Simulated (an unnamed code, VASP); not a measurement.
**One calculation of GdN, two programs**

```
Gd N
1.0
     0.00000    2.57327    2.57327
     2.57327    0.00000    2.57327
     2.57327    2.57327    0.00000
Gd N
1 1
Cartesian
  2.5733 2.5733 2.5733
  0.0000 0.0000 0.0000
```

Alike in both runs: task single point; functional PBE; k mesh 12 × 12 × 12; occupations gaussian, width 0.05 eV; collinear spin.

|  | VASP | unnamed code |
| --- | --- | --- |
| version | VASP 6.6.1 | unnamed code |
| potentials or method | VASP PAW PBE potentials, release 64 (Gd, N) | scalar-relativistic, plane waves, PAW |
| plane-wave cutoff (eV) | 520 | 420 |
| valence electrons in the cell | 23 | 23 |

The unnamed code gave:

| Property | Result |
| --- | --- |
| gap on the k mesh at the Fermi level (eV) | none |
| pressure (GPa) | -11.6 |
| net moment per atom (μB) | 3.50 |
| size of the moment on the site where the two differ most (μB) | 6.89 |

What did VASP give for the same quantities?

gap on the k mesh at the Fermi level (eV): none; pressure (GPa): -11.6; net moment per atom (μB): 3.50; size of the moment on the site where the two differ most (μB): 6.80.

Site moments also hang on the region over which each program counts them. A gap of «none» marks a metal or a gap that the smearing closes. With one functional, cell and mesh, what is left measures potentials, basis and numerics. The unnamed code's warnings: stability check not made.

Spin-orbit coupling is off throughout.

How long it took:

|  | VASP | unnamed code |
| --- | --- | --- |
| wall time | not given | 5.5 s |
| run on | 1 core | 2 threads |
| processor | Intel Xeon 6975P-C (Granite Rapids) | Intel Xeon Platinum 8259CL (Skylake/Cascade Lake) |
| launch command | `mpirun -np 1 vasp_std > vasp.out` | `dft run input.yaml --threads 2 --pin off --max-ram 3072MiB --backend cpu --events-out ev --progress --plain --runs-dir out` |

Each time is that of a single run on a host shared with other jobs, which can slow it. A run may also have computed things that aren't shown. The unnamed code was a development build. These times show the scale of the cost.
